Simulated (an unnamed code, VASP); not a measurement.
## Two plane-wave programs on CdBr3

The input INCAR:

```
  ALGO = Normal
  EDIFF = 1E-7
  EDIFFG = -0.04
  ENCUT = 600
  GGA = PE
  IBRION = 2
  ISIF = 3
  ISMEAR = 0
  LASPH = True
  LCHARG = False
  LREAL = False
  LWAVE = False
  NELM = 80
  NSW = 90
  PREC = Accurate
  SIGMA = 0.1
```

File KPOINTS:

```
k-points
0
Gamma
  4 4 2
```

The input POSCAR:

```
CdBr3
1.0
    3.9668818500      0.0000000000      0.0000000000
    0.0000000000      3.9668818500      0.0000000000
    0.0000000000      0.0000000000     10.3723755700
Cd Br
1 3
Direct
    0.0000000000      0.0000000000      0.0000000000
    0.5000000000      0.5000000000      0.7621681700
    0.0000000000      0.0000000000      0.5000000000
    0.5000000000      0.5000000000      0.2378318300
```

Input for the unnamed code:

```yaml
crystal:
  lattice:
    - [3.96688185, 0.0, 0.0]
    - [0.0, 3.96688185, 0.0]
    - [0.0, 0.0, 10.37237557]
  atoms:
    - { symbol: Cd, position: [0.0, 0.0, 0.0] }
    - { symbol: Br, position: [0.5, 0.5, 0.76216817] }
    - { symbol: Br, position: [0.0, 0.0, 0.5] }
    - { symbol: Br, position: [0.5, 0.5, 0.23783183] }
basis:
  ecutwfc: 420
kpoints:
  mp_grid: { grid: [4, 4, 2] }
hamiltonian:
  xc: pbe
scf:
  occupations: { method: gaussian, width: 0.1 }
  lower_state_search: "off"
output:
  forces: true
  stress: true
  eigenvalues: true
relax:
  adjacent_minimum: "off"
  f_tol: 0.04
  max_steps: 70
  cell: { stress_tol: 0.4 }
```

Change from the starting cell: species swapped into the Tm3Mg type (P4/mmm, No. 123).

Alike in both runs: task relaxation of cell and atoms; functional PBE; k mesh 4 × 4 × 2; occupations gaussian, width 0.1 eV; no spin polarisation.

|  | VASP | unnamed code |
| --- | --- | --- |
| version | VASP 6.6.1 | unnamed code |
| potentials or method | VASP PAW PBE potentials, release 64 (Cd, Br), cutoff 600 eV | scalar-relativistic, plane waves, PAW |
| valence electrons in the cell | 33 | 41 |

```csv
,VASP,unnamed code,unnamed code less VASP
"gap on the k mesh at the Fermi level, each at its own relaxed structure (eV)",none,none,-
relaxed volume (Å³/atom),31.64,33.00,+1.366
relaxed length of the cell vector where the two differ most in proportion (Å),10.715,11.168,+0.4536
```

A gap of «none» marks a metal or a gap that the smearing closes. VASP's potentials hold 33 valence electrons a cell and the unnamed code's 41, so a difference there can come from the potentials and not from the codes.

The k mesh is coarse, so the values compare programs but aren't converged. Noted on VASP's run: the volume moved by over 15 %.

Time and hardware:

- unnamed code: 46 s of wall time on 1 thread of an Intel Xeon 6975P-C (Granite Rapids), started by `dft run input.yaml --threads 1 --pin off --max-ram 2560MiB --backend cpu --events-out ev --progress --plain --runs-dir out`.

Each run was timed once on a host shared with other jobs, which can slow it. The unnamed code's time covers its whole relaxation, of 12 steps. The unnamed code was a development build. These times show the scale of the cost.
